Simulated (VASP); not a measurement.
# MnAs (P1) in VASP: single point with PBEsol

Aim: the single point of MnAs with PBEsol.

Everything below comes from runs of VASP 6.6.1. Logs are shortened: lines on timing, memory, paths and dates and some standing lists are left out, and cuts for length are marked.

### 1 The cell of the first run

The typed cell holds 4 atoms: a = 3.733 Å, b = 3.712 Å, c = 5.397 Å, α = 92.04°, β = 89.98°, γ = 59.48°.

### 2 Single point, PBEsol, non-collinear spin, typed start

POSCAR

```
MnAs
1.0
    1.8573470000      3.2387010000      0.0007490000
   -1.8356680000      3.2261850000     -0.0643960000
    0.0999290000     -0.0563680000      5.3960520000
Mn As
2 2
Direct
    0.0034360000      0.0229260000      0.9926790000
    0.0350520000      0.9760010000      0.4854520000
    0.2877690000      0.3549230000      0.2559940000
    0.6492440000      0.6767910000      0.7329920000
```

INCAR.step1

```
SYSTEM = MnAs
  ALGO = Normal
  EDIFF = 1E-6
  ENCUT = 520
  GGA = PS
  ISIF = 2
  ISMEAR = -1
  KPAR = 4
  LASPH = .TRUE.
  LCHARG = .TRUE.
  LMAXMIX = 4
  LNONCOLLINEAR = .TRUE.
  LREAL = .FALSE.
  LWAVE = .FALSE.
  MAGMOM = 4.5 0 0 -2.25 3.897 0 0 0 0 0 0 0
  NBANDS = 50
  NELM = 150
  PREC = Accurate
  SIGMA = 0.1
```

KPOINTS.step1

```
Automatic mesh
0
Gamma
  6 6 4
  0.5 0 0.5
```

INCAR.step2

```
SYSTEM = MnAs
  ALGO = Normal
  EDIFF = 1E-6
  ENCUT = 520
  GGA = PS
  ICHARG = 11
  ISIF = 2
  ISMEAR = -5
  KPAR = 4
  LASPH = .TRUE.
  LCHARG = .FALSE.
  LMAXMIX = 4
  LNONCOLLINEAR = .TRUE.
  LORBIT = 11
  LREAL = .FALSE.
  LWAVE = .FALSE.
  MAGMOM = 4.5 0 0 -2.25 3.897 0 0 0 0 0 0 0
  NEDOS = 2001
  NELM = 150
  PREC = Accurate
  SIGMA = 0.1
```

KPOINTS.step2

```
k-points
0
G
  9 9 6
  0 0 0
```

Potentials or basis: VASP PAW PBE potentials, release 64 (Mn_pv, As).

The run is started by

```console
cat potpaw_PBE.64/Mn_pv/POTCAR potpaw_PBE.64/As/POTCAR > POTCAR
cp INCAR.step1 INCAR
cp KPOINTS.step1 KPOINTS
mpirun -np 4 vasp_ncl > vasp.out
cp INCAR.step2 INCAR
cp KPOINTS.step2 KPOINTS
mpirun -np 4 vasp_ncl > vasp.out
```

OUTCAR:

```text
SYSTEM = MnAs
   EDIFF = 1E-6
   ENCUT = 520
   GGA = PS
   ICHARG = 11
   ISIF = 2
   ISMEAR = -5
   LASPH = .TRUE.
   LNONCOLLINEAR = .TRUE.
   LORBIT = 11
   LREAL = .FALSE.
   NELM = 150
   PREC = Accurate

 ion  position               nearest neighbor table
   1  0.003  0.023  0.993-   3 2.42   4 2.48   4 2.57   3 2.62   4 2.64   2 2.67   3 2.68   2 2.74

   2  0.035  0.976  0.485-   3 2.31   4 2.41   3 2.42   4 2.56   4 2.61   1 2.67   3 2.73   1 2.74

   3  0.288  0.355  0.256-   2 2.31   1 2.42   2 2.42   1 2.62   1 2.68   2 2.73
   4  0.649  0.677  0.733-   2 2.41   1 2.48   2 2.56   1 2.57   2 2.61   1 2.64

  LATTYP: Found a triclinic cell.
 ALAT       =     3.6936107417
 B/A-ratio  =     1.0107959167
 C/A-ratio  =     1.4612453618
 COS(alpha) =     0.0003516202
 COS(beta)  =     0.0361095775
 COS(gamma) =     0.5003460104

  Lattice vectors:

 A1 = (   3.6930150000,   0.0125160000,   0.0651450000)
 A2 = (   1.8573470000,   3.2387010000,   0.0007490000)
 A3 = (   0.0999290000,  -0.0563680000,   5.3960520000)

Analysis of symmetry for initial positions (statically):
=====================================================================
 Subroutine PRICEL returns:
 Original cell was already a primitive cell.

 Routine SETGRP: Setting up the symmetry group for a
 triclinic supercell.

 Subroutine GETGRP returns: Found  1 space group operations
 (whereof  1 operations were pure point group operations)
 out of a pool of  2 trial point group operations.

The static configuration has the point symmetry C_1 .

Analysis of symmetry for dynamics (positions and initial velocities):
=====================================================================
 Subroutine PRICEL returns:
 Original cell was already a primitive cell.

 Routine SETGRP: Setting up the symmetry group for a
 triclinic supercell.

 Subroutine GETGRP returns: Found  1 space group operations
 (whereof  1 operations were pure point group operations)
 out of a pool of  2 trial point group operations.

The dynamic configuration has the point symmetry C_1 .

Analysis of structural, dynamic, and magnetic symmetry:
=====================================================================
 Subroutine PRICEL returns:
 Original cell was already a primitive cell.

 Routine SETGRP: Setting up the symmetry group for a
 triclinic supercell.

 Subroutine GETGRP returns: Found  1 space group operations
 (whereof  1 operations were pure point group operations)
 out of a pool of  2 trial point group operations.

The overall configuration has the point symmetry C_1 .

 Subroutine INISYM returns: Found  1 space group operations
 (whereof  1 operations are pure point group operations),
 and found     1 'primitive' translations

----------------------------------------------------------------------------------------

                                     Primitive cell

  volume of cell :      64.3867

  direct lattice vectors                    reciprocal lattice vectors
     1.857347000  3.238701000  0.000749000     0.270320392  0.153741817 -0.003400028
    -1.835668000  3.226185000 -0.064396000    -0.271426352  0.155657450  0.006652542
     0.099929000 -0.056368000  5.396052000    -0.003276700  0.001836262  0.185400538

  length of vectors
     3.733486656  3.712424209  5.397271565     0.311000355  0.312962877  0.185438583

  position of ions in fractional coordinates (direct lattice)
     0.003436000  0.022926000  0.992679000
     0.035052000  0.976001000  0.485452000
     0.287769000  0.354923000  0.255994000
     0.649244000  0.676791000  0.732992000

  ion indices of the primitive-cell ions
   primitive index   ion index
                 1           1
                 2           2
                 3           3
[... 31 lines left out ...]
            Coordinates               Weight
  0.000000  0.000000  0.000000      1.000000
  0.111111 -0.000000  0.000000      1.000000
 -0.111111  0.000000 -0.000000      1.000000
  0.222222 -0.000000  0.000000      1.000000
 -0.222222  0.000000 -0.000000      1.000000
  0.333333 -0.000000  0.000000      1.000000
[... 16 lines left out ...]
  0.333333 -0.111111  0.000000      1.000000
 -0.222222  0.111111  0.000000      1.000000
 [... further k-points ...]
   k-points           NKPTS =    486   k-points in BZ     NKDIM =    486   number of bands    NBANDS=     48
   number of dos      NEDOS =   2001   number of ions     NIONS =      4
   total plane-waves  NPLWV =  31360
   dimension x,y,z NGX =    28 NGY =   28 NGZ =   40
   dimension x,y,z NGXF=    56 NGYF=   56 NGZF=   80
   ions per type =               2   2
   NGX,Y,Z   is equivalent  to a cutoff of  12.47, 12.54, 12.32 a.u.
   NGXF,Y,Z  is equivalent  to a cutoff of  24.94, 25.08, 24.64 a.u.
 SYSTEM =  MnAs
   PREC   = accura    normal or accurate (medium, high low for compatibility)
   ISTART =      0    job   : 0-new  1-cont  2-samecut
   ICHARG =     11    charge: 1-file 2-atom 10-const
   ISPIN  =      1    spin polarized calculation?
   LNONCOLLINEAR =      T non collinear calculations
   LSORBIT =      F    spin-orbit coupling
   LASPH  =      T    aspherical Exc in radial PAW
   ENCUT  =  520.0 eV  38.22 Ry    6.18 a.u.   6.94  6.90 10.04*2*pi/ulx,y,z
   NELM   =    150;   NELMIN=  2; NELMDL=  0     # of ELM steps
   EDIFF  = 0.1E-05   stopping-criterion for ELM
   LREAL  =      F    real-space projection
   EDIFFG = 0.1E-04   stopping-criterion for IOM
   NSW    =      0    number of steps for IOM
   IBRION =     -1    ionic relax: 0-MD 1-quasi-New 2-CG
   NFREE  =      0    steps in history (QN), initial steepest desc. (CG)
   ISIF   =      2    stress and relaxation
   ISYM   =      2    0-nonsym 1-usesym 2-fastsym
   POTIM  = 0.5000    time-step for ionic-motion
   TEBEG  =    0.0;   TEEND  =   0.0 temperature during run
   PSTRESS=    0.0 pullay stress
   NELECT =      36.0000    total number of electrons
   NUPDOWN=      -1.0000    fix difference up-down
   EMIN   =  10.00;   EMAX   =-10.00  energy-range for DOS
   EFERMI =   0.00;   METHOD = LEGACY
   ISMEAR =    -5;   SIGMA  =   0.10  broadening in eV -4-tet -1-fermi 0-gaus
   EFERMI_NEDOS =   21; number of points for ismear=-14 and -15
   IALGO  =     38    algorithm
   IMIX   =      4    mixing-type and parameters
     AMIX     =   0.40;   BMIX     =  1.00
     AMIX_MAG =   1.60;   BMIX_MAG =  1.00
  volume/ion in A,a.u.               =      16.10       108.63
  Fermi-wavevector in a.u.,A,eV,Ry     =   1.348684  2.548644 24.748311  1.818950
  Thomas-Fermi vector in A             =   2.476333
   LORBIT       =     11    0 simple, 1 ext, 2 COOP (PROOUT), +10 PAW based schemes
   GGA     = PS    functional components
   LHFCALC =     F    Hartree Fock is set to
   AEXX    =    0.0000 exact exchange contribution
   IVDW    =     0    specifies the selected vdW correction
   LEPSILON=     F    determine dielectric tensor
   LRPA    =     F    only Hartree local field effects (RPA)
 Fermi weights with tetrahedron method with Bloechl corrections
  energy-cutoff  :      520.00
  volume of cell :       64.39
 maximum number of plane-waves:      3496

 number of electron      35.9999999 magnetization       3.7603081      4.0909536      0.0049810

 Free energy of the ion-electron system (eV)
  ---------------------------------------------------
  ext. energy  EPLUGINS =         0.00000000
  ---------------------------------------------------
  free energy    TOTEN  =       -30.10893180 eV

  energy without entropy =      -30.10893180  energy(sigma->0) =      -30.10893180

 E-fermi :   7.1554     XC(G=0): -11.5491

 val. band max:        7.3155200190   @ k =  -0.0000   0.3333  -0.3333
 cond. band min:       7.0842666873   @ k =   0.3333   0.4444   0.5000
 fundamental gap:     -0.2312533317
 Fermi energy:         7.1554304748

 k-point     1 :       0.0000    0.0000    0.0000
  band No.  band energies     occupation
      1     -42.4395      1.00000
      2     -42.4283      1.00000
      3     -42.2702      1.00000
      4     -42.2453      1.00000
      5     -42.2435      1.00000
      6     -41.9506      1.00000
[... 1213 lines left out ...]
     47      10.4802      0.00000
     48      10.7058      0.00000

 [... further k-points ...]

------------------------ aborting loop because EDIFF is reached ----------------------------------------

  FORCE on cell =-STRESS in cart. coord.  units (eV):
  Direction    XX          YY          ZZ          XY          YZ          ZX
  --------------------------------------------------------------------------------------
  -------------------------------------------------------------------------------------
  Total       -1.7481383     -1.8331968     -1.3353440     -0.7714817      1.0542081     -1.2553553
  in kB      -43.5001103    -45.6166783    -33.2282703    -19.1973025     26.2325742    -31.2378561
  external PRESSURE =     -40.7816863 kB  Pullay stress =       0.0000000 kB

 VOLUME and BASIS-vectors are now :
 -----------------------------------------------------------------------------
  energy-cutoff  :      520.00
  volume of cell :       64.39
      direct lattice vectors                 reciprocal lattice vectors
     1.857347000  3.238701000  0.000749000     0.270320392  0.153741817 -0.003400028
    -1.835668000  3.226185000 -0.064396000    -0.271426352  0.155657450  0.006652542
     0.099929000 -0.056368000  5.396052000    -0.003276700  0.001836262  0.185400538

 POSITION                                       TOTAL-FORCE (eV/Angst)
 -----------------------------------------------------------------------------------
      0.06349      0.02914      5.35507        -0.281752     -0.789303     -0.159423
     -1.67800      3.23492      2.55670        -1.409753     -0.271539      0.623569
     -0.09145      2.06262      1.35872         1.142409      0.533673     -0.737423
      0.03675      4.24484      3.91217         0.549096      0.527169      0.273276
 -----------------------------------------------------------------------------------
    total drift:                               -0.000482     -0.000548      0.001530

  FREE ENERGIE OF THE ION-ELECTRON SYSTEM (eV)
  ---------------------------------------------------
  free  energy   TOTEN  =       -30.1089318012 eV

  energy  without entropy=      -30.1089318012  energy(sigma->0) =      -30.10893180

 total charge

# of ion       s       p       d       tot
------------------------------------------
    1        0.290   6.255   5.091  11.637
    2        0.316   6.295   5.164  11.775
    3        1.222   1.533   0.067   2.822
    4        1.219   1.515   0.059   2.794
--------------------------------------------------
tot          3.048  15.597  10.382  29.027

 magnetization (x)

# of ion       s       p       d       tot
------------------------------------------
    1        0.021   0.016   1.997   2.034
    2        0.019   0.017   1.767   1.803
    3       -0.000  -0.084   0.007  -0.078
    4        0.000  -0.081   0.006  -0.075
--------------------------------------------------
tot          0.040  -0.132   3.776   3.684

 magnetization (y)

# of ion       s       p       d       tot
------------------------------------------
    1        0.023   0.017   2.173   2.213
    2        0.021   0.019   1.922   1.961
    3       -0.000  -0.092   0.007  -0.085
    4        0.000  -0.088   0.006  -0.081
--------------------------------------------------
tot          0.043  -0.143   4.108   4.008

 magnetization (z)

# of ion       s       p       d       tot
------------------------------------------
    1        0.000   0.000   0.002   0.002
    2        0.000   0.000   0.003   0.003
    3        0.000  -0.000   0.000  -0.000
    4       -0.000  -0.000   0.000  -0.000
--------------------------------------------------
tot          0.000  -0.000   0.005   0.005
```

Wall time 19 min (4 MPI ranks of Intel Xeon 6975P-C (Granite Rapids), shared host); peak memory 1.8 GiB.

Results:

| Property | Result |
| --- | --- |
| Net moment | 5.56 μB per cell |
| Valence electrons inside the program's atomic spheres | Mn 11.64, 11.78; As 2.82, 2.79 |

Moments on the atoms (μB; x, y, z):
```
Mn   2.03  2.21  0.00
Mn   1.80  1.96  0.00
As  -0.08 -0.09  0.00
As  -0.07 -0.08  0.00
```

Caveat: the PAW data sets were made with another functional, which shifts forces and pressure a little.
